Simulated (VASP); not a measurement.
Here is a VASP 6.6.1 calculation.

File INCAR:

```
SYSTEM = ZrSi7
PREC = Accurate
ENCUT = 500
EDIFF = 1E-6
ISMEAR = 0
SIGMA = 0.2
LREAL = .FALSE.
LASPH = .TRUE.
NELM = 120
ALGO = Normal
ISIF = 2
LWAVE = .FALSE.
LCHARG = .FALSE.
GGA = PE
NBANDS = 30
GGA_COMPAT = .FALSE.
```

File KPOINTS:

```
Automatic mesh
0
G
  4 4 4
  0 0 0
```

File POSCAR:

```
ZrSi7
1.0
   -2.7940216130      2.7940216130      3.9258909878
    2.7940216130     -2.7940216130      3.9258909878
    2.7940216130      2.7940216130     -3.9258909878
Zr Si
1 7
Direct
    0.2353655431      0.2353655431      0.0000000000
    0.2343828778      0.2343828778      0.4996779094
    0.7347049683      0.7347049683      0.5003220906
    0.2343828778      0.7347049683      0.0000000000
    0.7347049683      0.2343828778      0.0000000000
    0.7351610311      0.2351610311      0.5000000000
    0.2351610311      0.7351610311      0.5000000000
    0.7354958625      0.7354958625      0.0000000000
```

Potentials or basis: VASP PAW PBE potentials, release 64 (Zr_sv, Si).

The run is started by

```bash
$ cat potpaw_PBE.64/Zr_sv/POTCAR potpaw_PBE.64/Si/POTCAR > POTCAR
$ mpirun -np 1 vasp_std > vasp.out
```

Task: Predict the largest force.

Result: 0.046 eV/Å.

Task: Predict the band gap on the k mesh.

Result: Zero (bands 20 and 21 overlap by 2.28 eV).

Stress tensor (GPa, compression positive):
```
-0.03  0.00  0.00
 0.00 -0.03  0.00
 0.00  0.00  0.46
```

The PBE single point behind this (8 atoms in its input) took 62 s of wall time on one MPI rank of Intel Xeon 8481C. The host was shared with other jobs.
